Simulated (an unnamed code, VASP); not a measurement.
Two plane-wave programs on Al2Ru

```xyz
6
Lattice="0.0000 3.9878 4.3850 2.3506 0.0000 4.3850 2.3506 3.9878 0.0000" Properties=species:S:1:pos:R:3 pbc="T T T"
Al    1.1753    0.6295    2.1925
Al    1.1753    3.3583    2.1925
Al    2.3506    1.3644    4.3850
Al    2.3506    6.6112    4.3850
Ru    3.5259    5.9817    6.5775
Ru    2.3506    3.9878    4.3850
```

Alike in both runs: functional PBEsol; k mesh 12 × 12 × 12; occupations gaussian, width 0.01 eV; no spin polarisation.

The unnamed code relaxed the structure, and its values are those at the end. VASP's run is a single point on that final structure, the one shown.

```csv
,VASP,unnamed code
version,VASP 6.6.1,unnamed code
potentials or method,"VASP PAW PBE potentials, release 64 (Al, Ru_pv)","scalar-relativistic, plane waves, PAW"
plane-wave cutoff (eV),520,420
valence electrons in the cell,40,44
```

The unnamed code gave:

| Property | Result |
| --- | --- |
| gap on the k mesh at the Fermi level (eV) | 0.08 |
| least direct gap on the mesh (eV) | 1.21 |
| pressure (GPa) | 0.0 |

Estimate VASP's values.

gap on the k mesh at the Fermi level (eV): 0.08; least direct gap on the mesh (eV): 1.21; pressure (GPa): 0.1.

VASP's potentials were made for PBE, not for PBEsol. The functional is the same, so the differences come from potentials, cutoffs and numerics. VASP's potentials hold 40 valence electrons a cell and the unnamed code's 44, so a difference there can come from the potentials and not from the codes.

Time and hardware:

|  | unnamed code | VASP |
| --- | --- | --- |
| wall time | 11 s | not given |
| run on | 8 threads | 1 core |
| processor | AMD EPYC 7R43 (Zen 3) | Intel Xeon Platinum 8488C (Sapphire Rapids) |
| launch command | `dft run input.yaml --threads 8 --pin off --max-ram 22528MiB --backend cpu --events-out ev --progress --plain --runs-dir out` | `mpirun -np 1 vasp_std > vasp.out` |

Each time is that of a single run on a host shared with other jobs, which can slow it. The unnamed code's time covers its whole relaxation, of 3 steps. The unnamed code was a development build. These times show the scale of the cost.
